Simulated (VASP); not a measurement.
Cu, 2 atoms in the cell. The typed cell holds 2 atoms: a = 2.522 Å, b = 2.521 Å, c = 4.114 Å, α = 90.00°, β = 90.00°, γ = 120.00°. This isn't the form of Cu at room conditions, which is fcc.

| Property | Result |
| --- | --- |
| Program | VASP 6.6.1 |
| Task | single point |
| Functional | PBEsol |
| Potentials or basis | VASP PAW PBE potentials, release 64 (Cu) |
| Cutoff | 520 eV |
| k mesh | 18 × 18 × 8 |
| Occupations | gaussian, width 0.15 eV |
| Spin | no spin polarisation |
| Dipole correction | no |
| Further INCAR settings | ALGO = Fast; EDIFF = 1e-07; NBANDS = 18 |

Potentials or basis: VASP PAW PBE potentials, release 64 (Cu).

Launch:

```bash
$ cat potpaw_PBE.64/Cu/POTCAR > POTCAR
$ mpirun -np 1 vasp_std > vasp.out
```

Hardware: 1 thread of Intel Xeon 8259CL, with other jobs on the host.

How long does it take, and how much memory?

Run time: 13 min on 1 thread of Intel Xeon 8259CL, on a shared host, peak memory 0.34 GiB. Counts: scf iterations 16, k points 820.
